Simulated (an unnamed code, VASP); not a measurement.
Two plane-wave programs on Sn2TeS3

```
Sn Te S
1.0
     3.94677    0.00000    0.00000
     0.00000    3.94677    0.00000
     0.00000    0.00000   12.49749
Sn Te S
2 1 3
Direct
  0.00000 0.00000 0.33344
  0.00000 0.00000 0.66656
  0.00000 0.00000 0.00000
  0.50000 0.50000 0.17872
  0.50000 0.50000 0.50000
  0.50000 0.50000 0.82128
```

Change from the starting cell: species swapped into the Pr3MgAl2 type (P4/mmm, No. 123).

Alike in both runs: task relaxation of cell and atoms; functional PBE; k mesh 4 × 4 × 2; occupations gaussian, width 0.1 eV; no spin polarisation.

|  | VASP | unnamed code |
| --- | --- | --- |
| version | VASP 6.6.1 | unnamed code |
| potentials or method | VASP PAW PBE potentials, release 64 (Sn_d, Te, S), cutoff 600 eV | scalar-relativistic, plane waves, PAW |
| valence electrons in the cell | 52 | 62 |

The unnamed code gave:

```
gap on the k mesh at the Fermi level, each at its own relaxed structure (eV) : none
relaxed volume (Å³/atom)                                                     : 21.95
relaxed cell length with the largest relative difference (Å)                 : 10.538
```

Question: Estimate VASP's values.

Answer: gap on the k mesh at the Fermi level, each at its own relaxed structure (eV): none; relaxed volume (Å³/atom): 21.95; relaxed cell length with the largest relative difference (Å): 10.551.

A gap of «none» marks a metal or a gap that the smearing closes. VASP's potentials hold 52 valence electrons a cell and the unnamed code's 62, so a difference there can come from the potentials and not from the codes.

The k mesh is coarse, so the values compare programs but aren't converged. Neither program's run includes spin-orbit coupling. Noted on VASP's run: the volume moved by over 15 %.

Time and hardware:

- unnamed code: 154 s of wall time on 1 thread of an Intel Xeon at 2.5 GHz (Skylake/Cascade Lake), started by `dft run input.yaml --threads 1 --pin off --max-ram 2560MiB --backend cpu --events-out ev --progress --plain --runs-dir out`.

Each run was timed once on a shared host, so it is rough. The unnamed code's time covers its whole relaxation, of 8 steps. The unnamed code was a development build. These times show the scale of the cost.
